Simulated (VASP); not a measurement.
Crystal: AlN.

```
CELL_PARAMETERS angstrom
3.08862 0.00000 -0.15443
-1.54431 2.67482 0.07722
-0.24718 0.00000 5.00933
ATOMIC_POSITIONS crystal
Al 0.33333 0.66667 0.00152
Al 0.66667 0.33333 0.50152
N 0.33333 0.66667 0.38348
N 0.66667 0.33333 0.88348
```

This cell differs from its parent crystal: engineering shear strain xz -0.1000, normal strain along z +0.0133.

* Program: VASP 6.6.1
* Task: relaxation of the atoms
* Functional: LDA
* Potentials or basis: VASP PAW LDA potentials, release 64 (Al, N)
* Cutoff: 520 eV
* k mesh: 9 × 9 × 6
* Occupations: gaussian, width 0.05 eV
* Spin: no spin polarisation

At the start: pressure -1.2 GPa; volume 10.32 Å³/atom.

Problem. Where does the relaxation end?

Solution. Over 7 steps the energy falls by 6.1 meV/atom at a fixed cell; space group Cc (No. 9, to 0.1 Å) before and after.

The path:
```
step  energy change (eV)  largest force (eV/Å)  pressure (GPa)
   1              0.0000                0.6316           -1.23
   2             -0.0172                0.3231           -2.03
   3             -0.0238                0.0823           -1.85
   4             -0.0242                0.0299           -1.87
   5             -0.0242                0.0140           -1.87
   6             -0.0242                0.0106           -1.87
   7             -0.0242                0.0090           -1.86
```

Final structure:
```xyz
4
Lattice="3.0886 0.0000 -0.1544 -1.5443 2.6748 0.0772 -0.2472 0.0000 5.0093" Properties=species:S:1:pos:R:3 pbc="T T T"
Al    0.0173    1.7840    0.0160
Al    1.4380    0.8908    2.4435
N    -0.1125    1.7882    1.9126
N     1.3082    0.8866    4.3400
```

Caveat: the cell differs from its parent crystal (engineering shear strain xz -0.1000, normal strain along z +0.0133).

The LDA relaxation behind this (4 atoms in its input) took 69 s (wall time) on one MPI rank of Intel Xeon 6975P-C (Granite Rapids). The command was `mpirun -np 1 vasp_std > vasp.out`. The host was shared with other jobs, which can slow a run.
